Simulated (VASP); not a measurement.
Ta2N, 3 atoms in the cell. Symmetry: P-3m1, No. 164, trigonal system. Conventional cell: a = 3.117 Å, b = 3.117 Å, c = 4.329 Å, α = 90.00°, β = 90.00°, γ = 120.00°. Ta (site symmetry 3m) has 3 N at 2.11 Å and 6 Ta at 2.79 to 2.84 Å within 2.9 Å. N (site symmetry -3m) has 6 Ta at 2.11 Å within 2.8 Å. 

* Program: VASP 6.6.1
* Task: single point
* Functional: PBEsol
* Potentials or basis: VASP PAW PBE potentials, release 64 (Ta_sv_GW, N)
* Cutoff: 700 eV
* k mesh: 18 × 18 × 10
* Occupations: gaussian, width 0.15 eV
* Spin: no spin polarisation
* Dipole correction: no
* Further INCAR settings: ALGO = Normal; EDIFF = 1e-06; NBANDS = 22

Potentials or basis: VASP PAW PBE potentials, release 64 (Ta_sv_GW, N).

Run with:

```console
$ cat potpaw_PBE.64/Ta_sv_GW/POTCAR potpaw_PBE.64/N/POTCAR > POTCAR
$ mpirun -np 1 vasp_std > vasp.out
```

Hardware: 1 thread of Intel(R) Xeon(R) Platinum 8488C (Sapphire Rapids), with other jobs on the host.

Task: How long does it take, and how much memory?

Result: Wall time 7 min on 1 thread of Intel(R) Xeon(R) Platinum 8488C (Sapphire Rapids), on a shared host, peak memory 0.5 GiB. Counts: scf iterations 16, k points 330.
